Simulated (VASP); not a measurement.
**Si2N: single point with PBE**

Si2N:

```
CELL_PARAMETERS angstrom
1.37919 -2.56308 0.00000
1.37919 2.56308 0.00000
0.00000 0.00000 5.54462
ATOMIC_POSITIONS crystal
Si 0.00000 0.00000 0.81722
Si 0.50000 0.50000 0.33597
N 0.00000 0.00000 0.13818
```

The cell was generated, and may not be a known phase.

* Program: VASP 6.6.1
* Task: single point
* Functional: PBE
* Potentials or basis: VASP PAW PBE potentials, release 64 (Si, N)
* Cutoff: 600 eV
* k mesh: 8 × 8 × 4
* Occupations: gaussian, width 0.2 eV
* Spin: no spin polarisation
* Dipole correction: no
* Further INCAR settings: ALGO = Normal; EDIFF = 1e-06; NBANDS = 14

```yaml
Pressure: -0.2 GPa
Largest_force: 0.089 eV/Å
Band_gap_on_the_k_mesh: zero (an odd number of electrons rules out a gap without spin polarisation)
```

Forces on the atoms (eV/Å):
```
Si   0.000  0.000  0.089
Si   0.000  0.000 -0.050
N    0.000  0.000 -0.039
```

Stress tensor (GPa, compression positive):
```
-0.30  0.00  0.00
 0.00  0.09  0.00
 0.00  0.00 -0.31
```

Levels at points of the mesh, in eV from the Fermi level:
```
           k point  band 4  band 5  band 6  band 7  band 8  band 9
(0.00, 0.00, 0.00)   -3.00   -1.25   -1.13    2.31    6.47    8.60
(0.50, 0.00, 0.00)   -3.93   -3.67   -2.63   -2.04    1.92    4.13
(0.50, 0.50, 0.00)   -5.34   -3.83   -3.24   -1.21    1.83    4.69
(0.00, 0.00, 0.50)   -4.90   -3.00   -1.25    4.45    6.04    7.82
(0.50, 0.00, 0.50)   -4.86   -2.76   -2.30    0.15    0.55    3.99
(0.50, 0.50, 0.50)   -4.59   -3.82   -3.29   -0.85    1.39    5.50
```

Wall time 20 s on 1 thread of Intel Xeon 8481C, on a shared host, peak memory 0.18 GiB.

Caveat: an odd number of electrons without spin polarisation forces a metal; a magnetic or distorted state may lie lower.
